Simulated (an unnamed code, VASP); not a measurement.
One calculation of Ta3Si, two programs

File POSCAR:

```
Ta3Si
1.0
   10.1743892401      0.0000000000      0.0000000000
    0.0000000000     10.1743892401      0.0000000000
    0.0000000000      0.0000000000      5.1959515100
Ta Si
24 8
Direct
    0.6460204600      0.5186161000      0.2741616700
    0.0859658700      0.3995339300      0.0312707900
    0.8129221500      0.7136088900      0.5144749800
    0.5859658700      0.8995339300      0.4687292100
    0.0186161000      0.8539795400      0.7741616700
    0.1460204600      0.0186161000      0.2258383300
    0.6870778500      0.7863911100      0.9855250200
    0.1870778500      0.2863911100      0.5144749800
    0.2136088900      0.6870778500      0.0144749800
    0.8995339300      0.4140341300      0.5312707900
    0.2863911100      0.8129221500      0.4855250200
    0.5186161000      0.3539795400      0.7258383300
    0.4813839000      0.6460204600      0.7258383300
    0.9813839000      0.1460204600      0.7741616700
    0.3129221500      0.2136088900      0.9855250200
    0.3995339300      0.9140341300      0.9687292100
    0.7863911100      0.3129221500      0.0144749800
    0.9140341300      0.6004660700      0.0312707900
    0.6004660700      0.0859658700      0.9687292100
    0.4140341300      0.1004660700      0.4687292100
    0.8539795400      0.9813839000      0.2258383300
    0.7136088900      0.1870778500      0.4855250200
    0.3539795400      0.4813839000      0.2741616700
    0.1004660700      0.5859658700      0.5312707900
    0.7949747000      0.9697841400      0.7192390100
    0.9697841400      0.2050253000      0.2807609900
    0.0302158600      0.7949747000      0.2807609900
    0.2949747000      0.4697841400      0.7807609900
    0.5302158600      0.2949747000      0.2192390100
    0.2050253000      0.0302158600      0.7192390100
    0.4697841400      0.7050253000      0.2192390100
    0.7050253000      0.5302158600      0.7807609900
```

File INCAR.step1:

```
SYSTEM = Ta3Si
  PREC = Accurate
  ENCUT = 520
  ISMEAR = 0
  SIGMA = 0.1
  LREAL = Auto
  LASPH = .True.
  NELM = 80
  NBANDS = 170
  GGA = PE
  ALGO = Normal
  EDIFF = 1E-4
  LWAVE = .True.
  LCHARG = .False.
  LUSENCCL = .False.
```

The input INCAR.step2:

```
SYSTEM = Ta3Si
  PREC = Accurate
  ENCUT = 520
  EDIFF = 1E-6
  ISMEAR = 0
  SIGMA = 0.1
  LREAL = Auto
  LASPH = .True.
  NELM = 80
  ALGO = Normal
  ISIF = 2
  LWAVE = .False.
  LCHARG = .False.
  METAGGA = R2SCAN
  LMIXTAU = .True.
  NBANDS = 170
  ISTART = 1
  LUSENCCL = .False.
```

Contents of KPOINTS:

```
regular mesh
0
Gamma
  2 2 4
  0 0 0
```

Input for the unnamed code:

```yaml
crystal:
  lattice:
    - [10.1743892401, 0.0, 0.0]
    - [0.0, 10.1743892401, 0.0]
    - [0.0, 0.0, 5.19595151]
  atoms:
    - { symbol: Ta, position: [0.64602046, 0.5186161, 0.27416167] }
    - { symbol: Ta, position: [0.08596587, 0.39953393, 0.03127079] }
    - { symbol: Ta, position: [0.81292215, 0.71360889, 0.51447498] }
    - { symbol: Ta, position: [0.58596587, 0.89953393, 0.46872921] }
    - { symbol: Ta, position: [0.0186161, 0.85397954, 0.77416167] }
    - { symbol: Ta, position: [0.14602046, 0.0186161, 0.22583833] }
    - { symbol: Ta, position: [0.68707785, 0.78639111, 0.98552502] }
    - { symbol: Ta, position: [0.18707785, 0.28639111, 0.51447498] }
    - { symbol: Ta, position: [0.21360889, 0.68707785, 0.01447498] }
    - { symbol: Ta, position: [0.89953393, 0.41403413, 0.53127079] }
    - { symbol: Ta, position: [0.28639111, 0.81292215, 0.48552502] }
    - { symbol: Ta, position: [0.5186161, 0.35397954, 0.72583833] }
    - { symbol: Ta, position: [0.4813839, 0.64602046, 0.72583833] }
    - { symbol: Ta, position: [0.9813839, 0.14602046, 0.77416167] }
    - { symbol: Ta, position: [0.31292215, 0.21360889, 0.98552502] }
    - { symbol: Ta, position: [0.39953393, 0.91403413, 0.96872921] }
    - { symbol: Ta, position: [0.78639111, 0.31292215, 0.01447498] }
    - { symbol: Ta, position: [0.91403413, 0.60046607, 0.03127079] }
    - { symbol: Ta, position: [0.60046607, 0.08596587, 0.96872921] }
    - { symbol: Ta, position: [0.41403413, 0.10046607, 0.46872921] }
    - { symbol: Ta, position: [0.85397954, 0.9813839, 0.22583833] }
    - { symbol: Ta, position: [0.71360889, 0.18707785, 0.48552502] }
    - { symbol: Ta, position: [0.35397954, 0.4813839, 0.27416167] }
    - { symbol: Ta, position: [0.10046607, 0.58596587, 0.53127079] }
    - { symbol: Si, position: [0.7949747, 0.96978414, 0.71923901] }
    - { symbol: Si, position: [0.96978414, 0.2050253, 0.28076099] }
    - { symbol: Si, position: [0.03021586, 0.7949747, 0.28076099] }
    - { symbol: Si, position: [0.2949747, 0.46978414, 0.78076099] }
    - { symbol: Si, position: [0.53021586, 0.2949747, 0.21923901] }
    - { symbol: Si, position: [0.2050253, 0.03021586, 0.71923901] }
    - { symbol: Si, position: [0.46978414, 0.7050253, 0.21923901] }
    - { symbol: Si, position: [0.7050253, 0.53021586, 0.78076099] }
basis:
  ecutwfc: 500
kpoints:
  mp_grid: { grid: [2, 2, 4] }
hamiltonian:
  xc: r2scan
scf:
  occupations: { method: gaussian, width: 0.1 }
  lower_state_search: "off"
output:
  forces: true
  stress: true
  eigenvalues: true
```

Alike in both runs: task single point; functional r2SCAN; k mesh 2 × 2 × 4; occupations gaussian, width 0.1 eV; no spin polarisation.

|  | VASP | unnamed code |
| --- | --- | --- |
| version | VASP 6.6.1 | unnamed code |
| potentials or method | VASP PAW PBE potentials, release 64 (Ta_pv, Si) | scalar-relativistic, plane waves, PAW |
| plane-wave cutoff (eV) | 520 | 500 |
| valence electrons in the cell | 296 | 344 |

|  | VASP | unnamed code | unnamed code less VASP |
| --- | --- | --- | --- |
| gap on the k mesh at the Fermi level (eV) | none | none | - |
| pressure (GPa) | 0.0 | -0.4 | -0.46 |
| rms of the force components (eV/Å) | 0.041 | 0.041 | +0.0005 |

VASP's potentials were made for PBE, not for r2SCAN. Atom by atom the forces differ by 0.002 eV/Å (rms over components). A gap of «none» marks a metal or a gap that the smearing closes. The functional is the same, so the differences come from potentials, cutoffs and numerics. VASP's potentials hold 296 valence electrons a cell and the unnamed code's 344, so a difference there can come from the potentials and not from the codes.

Neither program's run includes spin-orbit coupling.

Time and hardware:

|  | unnamed code | VASP |
| --- | --- | --- |
| wall time | 115 s | not given |
| run on | 1 thread | 1 MPI rank |
| processor | AMD EPYC 7R43 (Zen 3) | AMD EPYC 7R13 (Zen 3) |
| GPUs | none | 1 NVIDIA H100 GPU |
| launch command | `dft run input.yaml --threads 1 --pin off --max-ram 3072MiB --backend cpu --events-out ev --progress --plain --runs-dir out` | `mpirun -np 1 vasp_std > vasp.out` |

Each run was timed once on a host shared with other jobs, which can slow it. A run may also have computed things that aren't shown. The unnamed code was a development build. These times show the scale of the cost.
